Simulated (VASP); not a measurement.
The system is Hf.

```xyz
2
Lattice="3.1967 0.0000 0.0000 -1.5983 2.7684 0.0000 0.0000 0.0000 5.0578" Properties=species:S:1:pos:R:3 pbc="T T T"
Hf    0.0000    1.8456    1.2645
Hf    1.5984    0.9228    3.7934
```

| Property | Result |
| --- | --- |
| Program | VASP 6.6.1 |
| Task | relaxation of cell and atoms |
| Functional | PBEsol |
| Potentials or basis | VASP PAW PBE potentials, release 64 (Hf_pv) |
| Cutoff | 500 eV |
| k mesh | 8 × 8 × 5 |
| Occupations | methfessel-paxton, width 0.1 eV |
| Spin | no spin polarisation |

At the start: pressure -3.9 GPa; volume 22.38 Å³/atom.

Question: How do energy, volume and symmetry change on relaxing?

Answer: Over 3 steps the energy falls by 10.0 meV/atom and the volume is 21.59 Å³/atom (-3.5 %); space group P6_3/mmc (No. 194, to 0.1 Å) before and after.

The path:
| step | energy change (eV) | largest force (eV/Å) | pressure (GPa) | volume (Å³) |
| --- | --- | --- | --- | --- |
| 1 | 0.0000 | 0.0000 | -3.92 | 44.76 |
| 2 | 0.0108 | 0.0000 | 5.51 | 41.31 |
| 3 | -0.0200 | 0.0000 | -0.04 | 43.18 |

Final structure:
```xyz
2
Lattice="3.1587 0.0000 0.0000 -1.5793 2.7355 0.0000 0.0000 0.0000 4.9974" Properties=species:S:1:pos:R:3 pbc="T T T"
Hf    0.0000    1.8237    1.2494
Hf    1.5793    0.9118    3.7481
```

Caveat: the PAW data sets were made with another functional, which shifts forces and pressure a little.

Timing: the PBEsol cell relaxation behind this (2 atoms in its input) took 34 s on one MPI rank of AMD EPYC 7R43 (Zen 3). The command was `mpirun -np 1 vasp_std > vasp.out`. The host was shared with other jobs, which can slow a run.
